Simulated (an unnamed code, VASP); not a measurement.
## Sr2SO in VASP and in the unnamed code

The input INCAR:

```
PREC     = Accurate       # precision mode
ENCUT    = 520            # plane-wave cutoff, eV
EDIFF    = 1E-7           # SCF threshold, eV
ISMEAR   = 0              # smearing method
SIGMA    = 0.01           # smearing width, eV
LREAL    = False          # projectors in reciprocal space
LASPH    = True           # aspherical terms in the spheres
NELM     = 80             # most SCF steps
ALGO     = Normal         # electronic algorithm
ISIF     = 2              # what is computed and relaxed
LWAVE    = False          # write WAVECAR
LCHARG   = False          # write CHGCAR
GGA      = PE             # functional
NBANDS   = 24             # bands
```

KPOINTS

```
Automatic mesh
0
Gamma
  6 6 6
```

Contents of POSCAR:

```
Sr2SO
1.0
    1.9798219752      1.1430507503      6.5618509219
   -1.9798219752      1.1430507503      6.5618509219
    0.0000000000     -2.2861015006      6.5618509219
O S Sr
1 1 2
Direct
    1.0000000000      0.0000000000      0.0000000000
    0.5000000000      0.5000000000      0.5000000000
    0.2603397893      0.2603397893      0.2603397893
    0.7396602107      0.7396602107      0.7396602107
```

Input for the unnamed code:

```yaml
crystal:
  lattice:
    - [1.9798219752, 1.1430507503, 6.5618509219]
    - [-1.9798219752, 1.1430507503, 6.5618509219]
    - [0.0, -2.2861015006, 6.5618509219]
  atoms:
    - { symbol: O, position: [1.0, 0.0, 0.0] }
    - { symbol: S, position: [0.5, 0.5, 0.5] }
    - { symbol: Sr, position: [0.2603397893, 0.2603397893, 0.2603397893] }
    - { symbol: Sr, position: [0.7396602107, 0.7396602107, 0.7396602107] }
kpoints:
  mp_grid: { grid: [6, 6, 6] }
hamiltonian:
  xc: pbe
scf:
  occupations: { method: fixed }
  n_extra_bands: 5
output:
  forces: true
  stress: true
  eigenvalues: true
```

Alike in both runs: task single point; functional PBE; k mesh 6 × 6 × 6; no spin polarisation.

```csv
,VASP,unnamed code
version,VASP 6.6.1,unnamed code
potentials or method,"VASP PAW PBE potentials, release 64 (O, S, Sr_sv)","plane waves, PAW"
plane-wave cutoff (eV),520,420
occupations,"gaussian, width 0.01 eV",fixed
valence electrons in the cell,32,32
```

```csv
,VASP,unnamed code,unnamed code less VASP
gap on the k mesh at the Fermi level (eV),2.45,2.47,+0.026
pressure (GPa),0.3,0.0,-0.26
```

Cost of the runs:

|  | VASP | unnamed code |
| --- | --- | --- |
| wall time | not given | 2 s |
| run on | 1 core | 2 threads |
| processor | Intel Xeon 6975P-C (Granite Rapids) | Arm Neoverse V1 |
| launch command | `mpirun -np 1 vasp_std > vasp.out` | `dft run input.yaml --threads 2 --pin off --max-ram 2764MiB --backend cpu --events-out ev --progress --plain --runs-dir out` |

Each time is that of a single run on a host shared with other jobs, which can slow it. A time includes anything else that the run computed. The unnamed code was a development build.
